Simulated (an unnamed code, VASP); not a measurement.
# One calculation of SnSe2, two programs

```xyz
3
Lattice="0.0000 3.4069 3.4069 3.4069 0.0000 3.4069 3.4069 3.4069 0.0000" Properties=species:S:1:pos:R:3 pbc="T T T"
Sn    0.0000    0.0000    0.0000
Se    1.7034    1.7034    1.7034
Se    5.1103    5.1103    5.1103
```

Alike in both runs: task single point; functional PBE-based screened hybrid with a share of 0.1 of exact exchange and HFSCREEN = 0.5; k mesh 4 × 4 × 4; occupations fermi-dirac, width 0.02 eV; no spin polarisation.

|  | VASP | unnamed code |
| --- | --- | --- |
| version | VASP 6.6.1 | unnamed code |
| potentials or method | VASP PAW PBE potentials, release 64 (Sn_d, Se) | plane waves |
| plane-wave cutoff (eV) | 520 | 420 |
| valence electrons in the cell | 26 | 46 |

```csv
,VASP,unnamed code,unnamed code less VASP
pressure (GPa),0.9,0.9,+0.03
```

VASP's potentials were made for PBE, not for PBE-based screened hybrid. VASP's potentials hold 26 valence electrons a cell and the unnamed code's 46, so a difference there can come from the potentials and not from the codes. The unnamed code's warnings: filled band counts differ across k points, stress exchange threshold loose, stress scf threshold loose.

The k mesh is coarse, so the values compare programs but aren't converged.

How long it took:

|  | VASP | unnamed code |
| --- | --- | --- |
| wall time | not given | 18 s |
| run on | 1 core | 4 threads |
| processor | Intel Xeon Platinum 8488C (Sapphire Rapids) | Arm Neoverse N1 |
| launch command | `mpirun -np 1 vasp_std > vasp.out` | `dft run input.yaml --threads 4 --pin off --max-ram 3686MiB --backend cpu --events-out ev --progress --plain --runs-dir out` |

Each time is that of a single run on a host shared with other jobs, which can slow it. A time includes anything else that the run computed. The unnamed code was a development build.
